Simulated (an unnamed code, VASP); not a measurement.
# One calculation of LiGeN, two programs

```
Li Ge N
1.0
     1.50365    0.86813    4.81574
    -1.50365    0.86813    4.81574
     0.00000   -1.73627    4.81574
Li Ge N
1 1 1
Direct
  0.99648 0.99648 0.99648
  0.48896 0.48896 0.48896
  0.75256 0.75256 0.75256
```

Alike in both runs: functional PBE; k mesh 5 × 5 × 5; occupations gaussian, width 0.15 eV; no spin polarisation.

The unnamed code relaxed the structure, and its values are those at the end. VASP's run is a single point on that final structure, the one shown.

|  | VASP | unnamed code |
| --- | --- | --- |
| version | VASP 6.6.1 | unnamed code |
| potentials or method | VASP PAW PBE potentials, release 64 (Li_sv, Ge_d, N) | scalar-relativistic, plane waves, PAW |
| plane-wave cutoff (eV) | 750 | 420 |
| valence electrons in the cell | 22 | 22 |

```tsv
	VASP	unnamed code	unnamed code less VASP
gap on the k mesh at the Fermi level (eV)	1.97	1.97	0.000
least direct gap on the mesh (eV)	2.38	2.39	+0.004
pressure (GPa)	0.1	0.2	+0.12
rms of the force components (eV/Å)	0.002	0.007	+0.0045
```

The k mesh is coarse, so the values compare programs but aren't converged.

Cost of the runs:

- unnamed code: 8 s of wall time on 1 thread of an Intel Xeon Platinum 8259CL (Skylake/Cascade Lake), started by `dft run input.yaml --threads 1 --pin off --max-ram 2560MiB --backend cpu --events-out ev --progress --plain --runs-dir out`.

Each run was timed once on a shared host, so it is rough. The unnamed code's time covers its whole relaxation, of 5 steps. The unnamed code was a development build.
